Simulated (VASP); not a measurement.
The system is KMnF3.

```
K Mn F
1.0
     4.18930    0.00000    0.00000
     0.00000    4.18930    0.00000
     0.00000    0.00000    4.18930
K Mn F
1 1 3
Direct
  0.50000 0.50000 0.50000
  0.00000 0.00000 0.00000
  0.50000 0.00000 0.00000
  0.00000 0.50000 0.00000
  0.00000 0.00000 0.50000
```

Base run:

- Program: VASP 6.6.1
- Functional: r2SCAN
- Potentials or basis: VASP PAW PBE potentials, release 64 (K_sv, Mn_pv, F)
- Cutoff: 520 eV
- k mesh: 6 × 6 × 6
- Occupations: fermi-dirac, width 0.1 eV
- Spin: collinear spin, ferromagnetic start
- Starting moments: [0.0, 2.8, 0.0, 0.0, 0.0] μB
- Hubbard terms: Mn d U = 6.0 eV

Its results: band gap on the k mesh 3.91 eV (least direct gap 6.66 eV); pressure 0.8 GPa; net moment 5.00 μB per cell; site moments K -0.00; Mn +4.75; F +0.03 μB.

Problem. After a change of settings the same cell gave: band gap on the k mesh 2.71 eV (least direct gap 4.95 eV); pressure 0.2 GPa; net moment 5.00 μB per cell; site moments K -0.00; Mn +4.67; F +0.05 μB. Which change was it?
A. hubbard terms from Mn d U = 6.0 eV to none; further incar settings from ALGO = Normal; EDIFF = 1e-06; NBANDS = 34 to ALGO = Normal; EDIFF = 1e-07; NBANDS = 34
B. hubbard terms from Mn d U = 6.0 eV to Mn d U = 4.0 eV
C. hubbard terms from Mn d U = 6.0 eV to Mn d U = 2.0 eV

Solution. C.

Caveats: the PAW data sets were made with another functional, which shifts forces and pressure a little; a cell with one magnetic atom can't hold antiferromagnetic order, which such compounds often take.

Wall time of the runs with 5 atoms in the input: r2SCAN+U single point (3 runs), 4.2 to 4.5 min each; r2SCAN single point, 5 min. They ran on one MPI rank of Intel Xeon Platinum 8259CL (Skylake/Cascade Lake). Launch command: `mpirun -np 1 vasp_std > vasp.out`. Each time covers all that its run computed. The hosts were shared with other jobs.
